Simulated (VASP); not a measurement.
Here is a VASP 6.6.1 calculation.

File POSCAR:

```
Ir
1.0
    0.0000000000      1.9029397005      1.9029397005
    1.9029397005      0.0000000000      1.9029397005
    1.9029397005      1.9029397005      0.0000000000
Ir
1
Direct
    0.0000000000      0.0000000000      0.0000000000
```

File INCAR.step1:

```
ALGO = Normal
EDIFF = 1E-4
ENCUT = 600
GGA = PE
ISMEAR = 0
LASPH = True
LCHARG = False
LREAL = False
LWAVE = True
NELM = 80
PREC = Accurate
SIGMA = 0.1
```

INCAR.step2

```
ALGO = Normal
EDIFF = 1E-6
EDIFFG = -0.008
ENCUT = 600
IBRION = 2
ISIF = 3
ISMEAR = 0
ISTART = 1
LASPH = True
LCHARG = False
LMIXTAU = True
LREAL = False
LWAVE = False
METAGGA = R2SCAN
NELM = 80
NSW = 70
PREC = Accurate
PSTRESS = 120.0
SIGMA = 0.1
```

Contents of KPOINTS:

```
k-points
0
Gamma
  18 18 18
```

Potentials or basis: VASP PAW PBE potentials, release 64 (Ir).

Command:

```bash
$ cat potpaw_PBE.64/Ir/POTCAR > POTCAR
$ cp INCAR.step1 INCAR
$ mpirun -np 1 vasp_std > vasp.out
$ cp INCAR.step2 INCAR
$ mpirun -np 1 vasp_std > vasp.out
```

(1) What does it give for the band gap on the k mesh?

(2) Predict the space group after relaxing (to 0.1 Å).

Results:

(1) zero (an odd number of electrons rules out a gap without spin polarisation).

(2) Fm-3m (No. 225).

Caveat: spin-orbit coupling is left out, which moves the levels of the heavy elements.

Time and hardware: the r2SCAN cell relaxation behind this took 3.2 min of wall time on one MPI rank of Intel Xeon Platinum 8375C (Ice Lake). The host was shared with other jobs.
